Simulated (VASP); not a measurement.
# Cl in VASP: a series of runs, part 2 of 2

VASP 6.6.1. The steps go on from the part before.

**4. Single point, PBE**

INCAR reads:

```
ALGO = Normal ; EDIFF = 1E-6
ENCUT = 520 ; GGA = PE
ISIF = 2 ; ISMEAR = -1
LASPH = True ; LCHARG = False
LREAL = Auto ; LWAVE = False
NBANDS = 70 ; NELM = 100
PREC = Accurate ; SIGMA = 0.02
```

KPOINTS reads:

```
k-points
0
Gamma
  1 1 1
```

POSCAR reads:

```
Cl
1.0
    8.4343270000      0.0000000000      0.0000000000
    0.0000000000      8.4343270000      0.0000000000
    0.0000000000      0.0000000000      8.4343270000
Cl
16
Direct
    0.5139829177      0.8626295850      0.8010597645
    0.4625739552      0.8511408201      0.5725175227
    0.0514326751      0.3890529736      0.0442596072
    0.0294155064      0.1632495396      0.1145319597
    0.5379919465      1.0655266271      0.2393907659
    0.5263727622      0.8156074575      0.1983560751
    0.4977160596      0.4430821807      0.1910525878
    0.5223179040      0.4449673341      0.4323996449
   -0.0253487919      0.4585072407      0.4703398386
    0.0384381587      0.6843699563      0.3830536805
    0.9997833852      0.7938985529      0.8186782419
    1.1549232085      0.6101850213      0.8360833058
    0.4766355395      0.2167807817      0.8355142029
    0.4971943820      0.4579381378      0.8106752323
    0.9048854757      0.1299095944      0.7988663470
    0.8376957640      0.1488678350      0.5632103190
```

Potentials or basis: VASP PAW PBE potentials, release 64 (Cl).

The run is started by

```bash
cat potpaw_PBE.64/Cl/POTCAR > POTCAR
mpirun -np 1 vasp_gam > vasp.out
```

OUTCAR:

```text
EDIFF = 1E-6
   ENCUT = 520
   GGA = PE
   ISIF = 2
   ISMEAR = -1
   LASPH = True
   LREAL = Auto
   NELM = 100
   PREC = Accurate

 ion  position               nearest neighbor table
   1  0.514  0.863  0.801-   2 1.98
   2  0.463  0.851  0.573-   1 1.98
   3  0.051  0.389  0.044-   4 2.00
   4  0.029  0.163  0.115-   3 2.00
   5  0.538  0.066  0.239-   6 2.14
   6  0.526  0.816  0.198-   5 2.14
[... 8 lines left out ...]
  15  0.905  0.130  0.799-  16 2.07
  16  0.838  0.149  0.563-  15 2.07

[... 271 lines left out ...]
  -------------------------------------------------------------------------------------
  Total        0.7538998     -5.6269062     -1.9317832     -0.1749211     -0.0564866      0.3321401
  in kB        2.0131350    -15.0255007     -5.1584314     -0.4670910     -0.1508359      0.8869121
  external PRESSURE =      -6.0569324 kB  Pullay stress =       0.0000000 kB

 VOLUME and BASIS-vectors are now :
 -----------------------------------------------------------------------------
  energy-cutoff  :      520.00
  volume of cell :      600.00
      direct lattice vectors                 reciprocal lattice vectors
     8.434327000  0.000000000  0.000000000     0.118563105  0.000000000  0.000000000
     0.000000000  8.434327000  0.000000000     0.000000000  0.118563105  0.000000000
     0.000000000  0.000000000  8.434327000     0.000000000  0.000000000  0.118563105

 POSITION                                       TOTAL-FORCE (eV/Angst)
 -----------------------------------------------------------------------------------
      4.33510      7.27570      6.75640        -0.010718     -0.114337      0.920403
      3.90150      7.17880      4.82880        -0.024970     -0.051342     -0.724528
      0.43380      3.28140      0.37330         0.286330      0.063206     -0.034077
      0.24810      1.37690      0.96600        -0.336892     -0.440895      0.224200
      4.53760      0.55267      2.01910        -0.120230     -0.902703     -0.506935
      4.43960      6.87910      1.67300        -0.092035      0.983635      0.232404
[... 8 lines left out ...]
      7.63210      1.09570      6.73790        -0.219344     -0.019797     -0.695413
      7.06540      1.25560      4.75030         0.298200     -0.020973      0.565215
 -----------------------------------------------------------------------------------
    total drift:                               -0.003879     -0.006286      0.000684

  FREE ENERGIE OF THE ION-ELECTRON SYSTEM (eV)
  ---------------------------------------------------
  free  energy   TOTEN  =       -29.5298762775 eV

  energy  without entropy=      -29.5298762775  energy(sigma->0) =      -29.52987628
```

OSZICAR:

```text
N       E                     dE             d eps       ncg     rms          rms(c)
DAV:   1     0.121912139829E+04    0.12191E+04   -0.52064E+04   140   0.140E+03
DAV:   2     0.128197355425E+03   -0.10909E+04   -0.10538E+04   200   0.272E+02
DAV:   3    -0.269679686399E+02   -0.15517E+03   -0.15293E+03   160   0.119E+02
DAV:   4    -0.314544383905E+02   -0.44865E+01   -0.44349E+01   152   0.239E+01
DAV:   5    -0.315775903168E+02   -0.12315E+00   -0.12297E+00   160   0.401E+00    0.300E+01
DAV:   6    -0.300686087436E+02    0.15090E+01   -0.10984E+00   152   0.397E+00    0.196E+01
DAV:   7    -0.295770784133E+02    0.49153E+00   -0.24288E+00   152   0.553E+00    0.171E+00
DAV:   8    -0.295311053008E+02    0.45973E-01   -0.30558E-01   152   0.220E+00    0.129E+00
DAV:   9    -0.295308312613E+02    0.27404E-03   -0.19798E-02   160   0.484E-01    0.547E-01
DAV:  10    -0.295303172208E+02    0.51404E-03   -0.13852E-03   160   0.150E-01    0.203E-01
DAV:  11    -0.295300484663E+02    0.26875E-03   -0.49270E-04   160   0.102E-01    0.721E-02
DAV:  12    -0.295299210857E+02    0.12738E-03   -0.32306E-04   184   0.872E-02    0.441E-02
DAV:  13    -0.295298933626E+02    0.27723E-04   -0.13205E-04   168   0.500E-02    0.360E-02
DAV:  14    -0.295298869221E+02    0.64406E-05   -0.19936E-05   152   0.167E-02    0.213E-02
DAV:  15    -0.295298779146E+02    0.90074E-05   -0.84452E-06   160   0.167E-02    0.124E-02
DAV:  16    -0.295298768879E+02    0.10268E-05   -0.69307E-06   144   0.109E-02    0.106E-02
DAV:  17    -0.295298762775E+02    0.61034E-06   -0.24168E-06   112   0.618E-03
   1 F= -.29529876E+02 E0= -.29529876E+02  d E =-.126805E-11
```

stdout:

```text
POSCAR found type information on POSCAR Cl
 POSCAR found :  1 types and      16 ions
 scaLAPACK will be used
 LDA part: xc-table for (Slater+PW92), standard interpolation
 POSCAR, INCAR and KPOINTS ok, starting setup
 FFT: planning ... GRIDC
 FFT: planning ... GRID_SOFT
 FFT: planning ... GRID
 WAVECAR not read
 entering main loop
```

Run time: 1.9 min. Hardware: 1 thread of Intel Xeon 8259CL, shared host; peak memory 0.49 GiB.

What came out:

- Free energy: -29.5299 eV
- Pressure: -0.6 GPa
- Largest force: 1.258 eV/Å

Forces in eV/Å, atoms in the order of the input:
```
Cl  -0.011 -0.114  0.920
Cl  -0.025 -0.051 -0.725
Cl   0.286  0.063 -0.034
Cl  -0.337 -0.441  0.224
Cl  -0.120 -0.903 -0.507
Cl  -0.092  0.984  0.232
Cl   0.244  0.136  0.124
Cl  -0.168  0.047  0.094
Cl   0.207  1.136 -0.494
Cl  -0.273 -1.140  0.457
Cl   0.350 -0.152  0.040
Cl  -0.334  0.612 -0.080
Cl   0.084 -0.100 -0.259
Cl   0.109 -0.035  0.137
Cl  -0.219 -0.020 -0.695
Cl   0.298 -0.021  0.565
```

Stress tensor (GPa, compression positive):
```
 0.20 -0.05  0.09
-0.05 -1.50 -0.02
 0.09 -0.02 -0.52
```

Levels at points of the mesh, in eV from the Fermi level:
```csv
k point,band 52,band 53,band 54,band 55,band 56,band 57,band 58,band 59,band 60,band 61
"(0.00, 0.00, 0.00)",-0.99,-0.96,-0.73,-0.70,-0.55,1.40,1.72,1.80,1.82,1.94
```

Caveat: the k points lie up to 0.74 Å⁻¹ apart.

**5. Overview**

| cell | pressure (GPa) | largest force (eV/Å) |
| --- | --- | --- |
| as given, atomic positions A | -0.4 | 1.23 |
| as given, atomic positions B | -0.3 | 0.77 |
| as given, atomic positions C | -0.6 | 1.26 |

Alike in all rows: task single point; level PBE; potentials or basis VASP PAW PBE potentials, release 64 (Cl); no spin polarisation; k mesh 1 × 1 × 1; cutoff (eV) 520; smearing fermi-dirac 0.02 eV.

Caveats: all runs use coarse meshes.

Total energies depend on the potentials used, so only differences within one code and one set of settings carry meaning.
